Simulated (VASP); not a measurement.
# Na2BiWO6 (Fm-3m) in VASP: relaxation of cell and atoms with r2SCAN

Aim: the relaxation of cell and atoms of Na2BiWO6 with r2SCAN.

Program: VASP 6.6.1. These are calculated values, not measurements. Logs are shortened: lines on timing, memory, paths and dates and some standing lists are left out, and cuts for length are marked.

### Step 1. The cell of the first run

The structure is cubic, space group Fm-3m (No. 225). The conventional cell has a = 8.303 Å, b = 8.303 Å, c = 8.303 Å, α = 90.00°, β = 90.00°, γ = 90.00°. Within 3.9 Å of Na (site symmetry -43m) lie 12 O at 2.94 Å and 4 Bi at 3.60 Å and 4 W at 3.60 Å. Bi (site symmetry m-3m) has 6 O at 2.21 Å within 2.9 Å. Within 2.6 Å of W (site symmetry m-3m) lie 6 O at 1.94 Å. O (site symmetry 4mm) has 1 W at 1.94 Å and 1 Bi at 2.21 Å within 2.6 Å.

### Step 2. Relaxation of cell and atoms, r2SCAN

Contents of POSCAR:

```
Na2BiWO6
1.0
    0.0000000000      4.1517100000      4.1517100000
    4.1517100000      0.0000000000      4.1517100000
    4.1517100000      4.1517100000      0.0000000000
Na Bi W O
2 1 1 6
Direct
    0.2500000000      0.2500000000      0.2500000000
    0.7500000000      0.7500000000      0.7500000000
    0.0000000000      0.0000000000      0.0000000000
    0.5000000000      0.5000000000      0.5000000000
    0.7336800000      0.2663200000      0.2663200000
    0.2663200000      0.7336800000      0.7336800000
    0.2663200000      0.7336800000      0.2663200000
    0.7336800000      0.2663200000      0.7336800000
    0.2663200000      0.2663200000      0.7336800000
    0.7336800000      0.7336800000      0.2663200000
```

Contents of INCAR.step1:

```
SYSTEM = Na2BiWO6
  PREC = Accurate
  ENCUT = 600
  ISMEAR = 1
  SIGMA = 0.05
  LREAL = .FALSE.
  LASPH = .TRUE.
  NELM = 100
  GGA = PE
  ALGO = Normal
  EDIFF = 1E-4
  LWAVE = .TRUE.
  LCHARG = .FALSE.
```

Contents of INCAR.step2:

```
SYSTEM = Na2BiWO6
  PREC = Accurate
  ENCUT = 600
  EDIFF = 1E-7
  ISMEAR = 1
  SIGMA = 0.05
  LREAL = .FALSE.
  LASPH = .TRUE.
  NELM = 100
  ALGO = Normal
  ISIF = 3
  LWAVE = .FALSE.
  LCHARG = .FALSE.
  METAGGA = R2SCAN
  LMIXTAU = .TRUE.
  IBRION = 2
  NSW = 80
  EDIFFG = -0.01
  ISTART = 1
```

Contents of KPOINTS:

```
Automatic mesh
0
G
  5 5 5
  0 0 0
```

Potentials or basis: VASP PAW PBE potentials, release 64 (Na_pv, Bi_d, W_sv, O).

Launch:

```
cat potpaw_PBE.64/Na_pv/POTCAR potpaw_PBE.64/Bi_d/POTCAR potpaw_PBE.64/W_sv/POTCAR potpaw_PBE.64/O/POTCAR > POTCAR
cp INCAR.step1 INCAR
mpirun -np 1 vasp_std > vasp.out
cp INCAR.step2 INCAR
mpirun -np 1 vasp_std > vasp.out
```

OUTCAR:

```text
SYSTEM = Na2BiWO6
   PREC = Accurate
   ENCUT = 600
   EDIFF = 1E-7
   ISMEAR = 1
   LREAL = .FALSE.
   LASPH = .TRUE.
   NELM = 100
   ISIF = 3
   METAGGA = R2SCAN
   IBRION = 2
   NSW = 80
   EDIFFG = -0.01
   ISTART = 1

 ion  position               nearest neighbor table
   1  0.250  0.250  0.250-
   2  0.750  0.750  0.750-
   3  0.000  0.000  0.000-   5 2.21   6 2.21   7 2.21   8 2.21   9 2.21  10 2.21
   4  0.500  0.500  0.500-   5 1.94   6 1.94   7 1.94   8 1.94   9 1.94  10 1.94
   5  0.734  0.266  0.266-   4 1.94   3 2.21
   6  0.266  0.734  0.734-   4 1.94   3 2.21
   7  0.266  0.734  0.266-   4 1.94   3 2.21
   8  0.734  0.266  0.734-   4 1.94   3 2.21
   9  0.266  0.266  0.734-   4 1.94   3 2.21
  10  0.734  0.734  0.266-   4 1.94   3 2.21

  LATTYP: Found a face centered cubic cell.
 ALAT       =     8.3034200000

  Lattice vectors:

 A1 = (   0.0000000000,   4.1517100000,   4.1517100000)
 A2 = (   4.1517100000,   0.0000000000,   4.1517100000)
 A3 = (   4.1517100000,   4.1517100000,   0.0000000000)

Analysis of symmetry for initial positions (statically):
=====================================================================
 Subroutine PRICEL returns:
 Original cell was already a primitive cell.

 Routine SETGRP: Setting up the symmetry group for a
 face centered cubic supercell.

 Subroutine GETGRP returns: Found 48 space group operations
 (whereof 48 operations were pure point group operations)
 out of a pool of 48 trial point group operations.

The static configuration has the point symmetry O_h .

Analysis of symmetry for dynamics (positions and initial velocities):
=====================================================================
 Subroutine PRICEL returns:
 Original cell was already a primitive cell.

 Routine SETGRP: Setting up the symmetry group for a
 face centered cubic supercell.

 Subroutine GETGRP returns: Found 48 space group operations
 (whereof 48 operations were pure point group operations)
 out of a pool of 48 trial point group operations.

The dynamic configuration has the point symmetry O_h .

 Subroutine INISYM returns: Found 48 space group operations
 (whereof 48 operations are pure point group operations),
 and found     1 'primitive' translations

----------------------------------------------------------------------------------------

                                     Primitive cell

  volume of cell :     143.1235

  direct lattice vectors                    reciprocal lattice vectors
     0.000000000  4.151710000  4.151710000    -0.120432304  0.120432304  0.120432304
     4.151710000  0.000000000  4.151710000     0.120432304 -0.120432304  0.120432304
     4.151710000  4.151710000  0.000000000     0.120432304  0.120432304 -0.120432304

  length of vectors
     5.871404589  5.871404589  5.871404589     0.208594869  0.208594869  0.208594869

  position of ions in fractional coordinates (direct lattice)
     0.250000000  0.250000000  0.250000000
     0.750000000  0.750000000  0.750000000
     0.000000000  0.000000000  0.000000000
     0.500000000  0.500000000  0.500000000
     0.733680000  0.266320000  0.266320000
     0.266320000  0.733680000  0.733680000
     0.266320000  0.733680000  0.266320000
     0.733680000  0.266320000  0.733680000
     0.266320000  0.266320000  0.733680000
     0.733680000  0.733680000  0.266320000

  ion indices of the primitive-cell ions
   primitive index   ion index
                 1           1
                 2           2
                 3           3
                 4           4
                 5           5
                 6           6
                 7           7
                 8           8
                 9           9
                10          10

----------------------------------------------------------------------------------------

 KPOINTS: Automatic mesh

Automatic generation of k-mesh.
 Grid dimensions read from file:
 generate k-points for:    5    5    5

 Generating k-lattice:

  Cartesian coordinates                     Fractional coordinates (reciprocal lattice)
    -0.024086461  0.024086461  0.024086461     0.200000000  0.000000000  0.000000000
     0.024086461 -0.024086461  0.024086461     0.000000000  0.200000000  0.000000000
     0.024086461  0.024086461 -0.024086461     0.000000000  0.000000000  0.200000000

  Length of vectors
     0.041718974  0.041718974  0.041718974

  Shift w.r.t. Gamma in fractional coordinates (k-lattice)
     0.000000000  0.000000000  0.000000000

 Subroutine IBZKPT returns following result:
 ===========================================

 Found     10 irreducible k-points:

 Following reciprocal coordinates:
            Coordinates               Weight
  0.000000  0.000000  0.000000      1.000000
  0.200000  0.000000  0.000000      8.000000
  0.400000  0.000000  0.000000      8.000000
  0.200000  0.200000  0.000000      6.000000
  0.400000  0.200000  0.000000     24.000000
 -0.400000  0.200000  0.000000     24.000000
 -0.200000  0.200000  0.000000     12.000000
  0.400000  0.400000  0.000000      6.000000
 -0.400000  0.400000  0.000000     12.000000
 -0.400000  0.400000  0.200000     24.000000
   k-points           NKPTS =     10   k-points in BZ     NKDIM =     10   number of bands    NBANDS=     47
   number of dos      NEDOS =    301   number of ions     NIONS =     10
   total plane-waves  NPLWV = 110592
   dimension x,y,z NGX =    48 NGY =   48 NGZ =   48
   dimension x,y,z NGXF=    96 NGYF=   96 NGZF=   96
   ions per type =               2   1   1   6
   NGX,Y,Z   is equivalent  to a cutoff of  13.59, 13.59, 13.59 a.u.
   NGXF,Y,Z  is equivalent  to a cutoff of  27.18, 27.18, 27.18 a.u.
 SYSTEM =  Na2BiWO6
   PREC   = accura    normal or accurate (medium, high low for compatibility)
   ISTART =      1    job   : 0-new  1-cont  2-samecut
   ICHARG =      0    charge: 1-file 2-atom 10-const
   ISPIN  =      1    spin polarized calculation?
   LNONCOLLINEAR =      F non collinear calculations
   LSORBIT =      F    spin-orbit coupling
   LASPH  =      T    aspherical Exc in radial PAW
   ENCUT  =  600.0 eV  44.10 Ry    6.64 a.u.  11.73 11.73 11.73*2*pi/ulx,y,z
   NELM   =    100;   NELMIN=  2; NELMDL=  0     # of ELM steps
   EDIFF  = 0.1E-06   stopping-criterion for ELM
   LREAL  =      F    real-space projection
   EDIFFG = -.1E-01   stopping-criterion for IOM
   NSW    =     80    number of steps for IOM
   IBRION =      2    ionic relax: 0-MD 1-quasi-New 2-CG
   NFREE  =      1    steps in history (QN), initial steepest desc. (CG)
   ISIF   =      3    stress and relaxation
   ISYM   =      2    0-nonsym 1-usesym 2-fastsym
   POTIM  = 0.5000    time-step for ionic-motion
   TEBEG  =    0.0;   TEEND  =   0.0 temperature during run
   PSTRESS=    0.0 pullay stress
   NELECT =      79.0000    total number of electrons
   NUPDOWN=      -1.0000    fix difference up-down
   EMIN   =  10.00;   EMAX   =-10.00  energy-range for DOS
   EFERMI =   0.00;   METHOD = LEGACY
   ISMEAR =     1;   SIGMA  =   0.05  broadening in eV -4-tet -1-fermi 0-gaus
   EFERMI_NEDOS =   21; number of points for ismear=-14 and -15
   IALGO  =     38    algorithm
   IMIX   =      4    mixing-type and parameters
     AMIX     =   0.40;   BMIX     =  1.00
     AMIX_MAG =   1.60;   BMIX_MAG =  1.00
  volume/ion in A,a.u.               =      14.31        96.58
  Fermi-wavevector in a.u.,A,eV,Ry     =   1.342910  2.537732 24.536839  1.803407
  Thomas-Fermi vector in A             =   2.471026
   LORBIT       =      0    0 simple, 1 ext, 2 COOP (PROOUT), +10 PAW based schemes
   METAGGA = R2SCAN    functional components
   LHFCALC =     F    Hartree Fock is set to
   AEXX    =    0.0000 exact exchange contribution
   IVDW    =     0    specifies the selected vdW correction
   LEPSILON=     F    determine dielectric tensor
   LRPA    =     F    only Hartree local field effects (RPA)
 conjugate gradient relaxation of ions
 non-spin polarized calculation
 Methfessel and Paxton  Order N= 1 SIGMA  =   0.05
  energy-cutoff  :      600.00
  volume of cell :      143.12
 maximum number of plane-waves:      4813
   NGX = 23   NGY = 23   NGZ = 23

--------------------------------------- Ionic step        1  -------------------------------------------

 number of electron      78.9999988 magnetization

 Free energy of the ion-electron system (eV)
  ---------------------------------------------------
  ext. energy  EPLUGINS =         0.00000000
  ---------------------------------------------------
  free energy    TOTEN  =      -170.45815169 eV

  energy without entropy =     -170.45661673  energy(sigma->0) =     -170.45764004

------------------------ aborting loop because EDIFF is reached ----------------------------------------

  FORCE on cell =-STRESS in cart. coord.  units (eV):
  Direction    XX          YY          ZZ          XY          YZ          ZX
  --------------------------------------------------------------------------------------
  -------------------------------------------------------------------------------------
  Total       -5.5724933     -5.5724933     -5.5724933      0.0000000      0.0000000      0.0000000
  in kB      -62.3805368    -62.3805368    -62.3805368      0.0000000      0.0000000      0.0000000
  external PRESSURE =     -62.3805368 kB  Pullay stress =       0.0000000 kB
[... 205 lines left out ...]
  energy  without entropy=     -170.5756108003  energy(sigma->0) =     -170.57737262

--------------------------------------- Ionic step        6  -------------------------------------------

 number of electron      78.9999994 magnetization

 Free energy of the ion-electron system (eV)
  ---------------------------------------------------
  ext. energy  EPLUGINS =         0.00000000
  ---------------------------------------------------
  free energy    TOTEN  =      -170.57915876 eV

  energy without entropy =     -170.57664474  energy(sigma->0) =     -170.57832075

 E-fermi :   3.6167     XC(G=0): -10.6367

 val. band max:        3.5979910311   @ k =   0.2000   0.0000   0.0000
 cond. band min:       3.6294641624   @ k =   0.4000   0.2000   0.0000
 fundamental gap:      0.0314731313
 Fermi energy:         3.6166654989

 k-point     1 :       0.0000    0.0000    0.0000
  band No.  band energies     occupation
      1     -74.1193      2.00000
      2     -37.6255      2.00000
      3     -37.6255      2.00000
      4     -37.6255      2.00000
      5     -20.5579      2.00000
      6     -20.5577      2.00000
[... 526 lines left out ...]
  FREE ENERGIE OF THE ION-ELECTRON SYSTEM (eV)
  ---------------------------------------------------
  free  energy   TOTEN  =      -170.5791587586 eV

  energy  without entropy=     -170.5766447354  energy(sigma->0) =     -170.57832075

 reached required accuracy - stopping structural energy minimisation
```

Run time: 19 min. Hardware: 1 thread of Intel Xeon 6975P-C (Granite Rapids), shared host; peak memory 0.44 GiB.

Results:

- Free energy: -170.5792 eV
- Relaxed volume: 13.73 Å³/atom
- Relaxed cell: a = 5.790 Å, b = 5.790 Å, c = 5.790 Å, α = 60.00°, β = 60.00°, γ = 60.00°
- Space group after relaxing (to 0.1 Å): Fm-3m (No. 225)
- Energy gained by relaxing: 12.1 meV/atom
- Ionic steps: 6
- Pressure after relaxing: 0.0 GPa
- Largest force after relaxing: 0.003 eV/Å
- Band gap on the k mesh: zero (an odd number of electrons rules out a gap without spin polarisation)

Forces on the atoms (eV/Å):
```
Na   0.000  0.000  0.000
Na   0.000  0.000  0.000
Bi   0.000  0.000  0.000
W    0.000  0.000  0.000
O   -0.003  0.000  0.000
O    0.003  0.000  0.000
O    0.000 -0.003  0.000
O    0.000  0.003  0.000
O    0.000  0.000 -0.003
O    0.000  0.000  0.003
```

Step by step:
```csv
step,energy change (eV),largest force (eV/Å),pressure (GPa),volume (Å³)
1,0.0000,0.5281,-6.24,143.12
2,0.1476,1.7363,9.53,131.89
3,-0.1121,0.2659,-0.68,138.47
4,-0.1121,0.2837,-0.55,138.37
5,-0.1201,0.0868,0.22,136.95
6,-0.1210,0.0033,0.03,137.29
```

Final structure:
```xyz
10
Lattice="0.0000 4.0945 4.0945 4.0945 0.0000 4.0945 4.0945 4.0945 0.0000" Properties=species:S:1:pos:R:3 pbc="T T T"
Na    2.0472    2.0472    2.0472
Na    6.1417    6.1417    6.1417
Bi    0.0000    0.0000    0.0000
W     4.0945    4.0945    4.0945
O     2.1828    4.0945    4.0945
O     6.0062    4.0945    4.0945
O     4.0945    2.1828    4.0945
O     4.0945    6.0062    4.0945
O     4.0945    4.0945    2.1828
O     4.0945    4.0945    6.0062
```

Levels at points of the mesh, in eV from the Fermi level:
```csv
k point,band 37,band 38,band 39,band 40,band 41,band 42,band 43,band 44
"(0.00, 0.00, 0.00)",-1.22,-1.22,-1.22,-0.78,2.42,2.42,2.42,4.30
```

Caveat: the PAW data sets were made with another functional, which shifts forces and pressure a little; spin-orbit coupling is left out, which moves the levels of the heavy elements; an odd number of electrons without spin polarisation forces a metal; a magnetic or distorted state may lie lower.

The gap in the log of VASP goes by the Fermi energy; the results here count the filled bands.